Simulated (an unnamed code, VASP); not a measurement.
# NaAl2O3: VASP beside the unnamed code

Contents of INCAR:

```
PREC = Accurate
ENCUT = 600
EDIFF = 1E-6
ISMEAR = 0
SIGMA = 0.1
LREAL = False
LASPH = True
NELM = 200
ALGO = Normal
ISIF = 2
LWAVE = False
LCHARG = True
ISPIN = 2
MAGMOM = 0 0 0 1 1 1
LORBIT = 11
GGA = PE
LELF = True
LVHAR = True
NBANDS = 28
GGA_COMPAT = False
```

Contents of KPOINTS:

```
regular mesh
0
Gamma
  4 4 6
```

File POSCAR:

```
NaAl2O3
1.0
    2.8809987618     -4.4737606479      0.0000000000
    2.8809987618      4.4737606479      0.0000000000
   -0.8471099438      0.0000000000      3.1919221028
Na Al O
1 2 3
Direct
    0.0000000000      0.0000000000      0.0000000000
    0.3580187135      0.6419812865      0.0000000000
    0.6419812865      0.3580187135      0.0000000000
    0.5000000000      0.0000000000      0.0000000000
    0.0000000000      0.5000000000      0.0000000000
    0.5000000000      0.5000000000      0.5000000000
```

Input for the unnamed code:

```yaml
crystal:
  lattice:
    - [2.8809987618, -4.4737606479, 0.0]
    - [2.8809987618, 4.4737606479, 0.0]
    - [-0.8471099438, 0.0, 3.1919221028]
  atoms:
    - { symbol: Na, position: [0.0, 0.0, 0.0] }
    - { symbol: Al, position: [0.3580187135, 0.6419812865, 0.0] }
    - { symbol: Al, position: [0.6419812865, 0.3580187135, 0.0] }
    - { symbol: O, position: [0.5, 0.0, 0.0], spin: 1.0 }
    - { symbol: O, position: [0.0, 0.5, 0.0], spin: 1.0 }
    - { symbol: O, position: [0.5, 0.5, 0.5], spin: 1.0 }
basis:
  ecutwfc: 420
kpoints:
  mp_grid: { grid: [4, 4, 6] }
hamiltonian:
  xc: pbe
scf:
  occupations: { method: gaussian, width: 0.1 }
  lower_state_search: "off"
output:
  forces: true
  stress: true
  eigenvalues: true
  populations: true
magnetization:
  spin_polarized: true
```

Change from the starting cell: species swapped into the YB2Ir3 type (C2/m, No. 12).

Alike in both runs: task single point; functional PBE; k mesh 4 × 4 × 6; occupations gaussian, width 0.1 eV; collinear spin.

|  | VASP | unnamed code |
| --- | --- | --- |
| version | VASP 6.6.1 | unnamed code |
| potentials or method | VASP PAW PBE potentials, release 64 (Na_pv, Al, O) | scalar-relativistic, plane waves, PAW |
| plane-wave cutoff (eV) | 600 | 420 |
| valence electrons in the cell | 31 | 33 |

VASP gave:

| Quantity | Value |
| --- | --- |
| gap on the k mesh at the Fermi level (eV) | none |
| pressure (GPa) | -0.1 |
| traceless stress, the component that is largest in VASP (GPa) | 0.24 |
| rms of the force components (eV/Å) | 0.006 |
| net moment per atom (μB) | 0.00 |

Task: What did the unnamed code give for the same quantities?

Result: gap on the k mesh at the Fermi level (eV): none; pressure (GPa): 0.1; traceless stress, the component that is largest in VASP (GPa): 0.25; rms of the force components (eV/Å): 0.001; net moment per atom (μB): 0.00.

Atom by atom the forces differ by 0.006 eV/Å (rms over components). A gap of «none» marks a metal or a gap that the smearing closes. With one functional, cell and mesh, what is left measures potentials, basis and numerics. VASP's potentials hold 31 valence electrons a cell and the unnamed code's 33, so a difference there can come from the potentials and not from the codes. The unnamed code's warnings: filled band counts differ across k points, seeded moment not kept.

How long it took:

|  | VASP | unnamed code |
| --- | --- | --- |
| wall time | not given | 27 s |
| run on | 1 core | 1 thread |
| processor | virtual AMD Turin | Arm Neoverse N1 |
| launch command | `mpirun -np 1 vasp_std > vasp.out` | `dft run input.yaml --threads 1 --pin off --max-ram 2560MiB --backend cpu --events-out ev --progress --plain --runs-dir out` |

Each time is that of a single run on a host shared with other jobs, which can slow it. A time includes anything else that the run computed. The unnamed code was a development build.
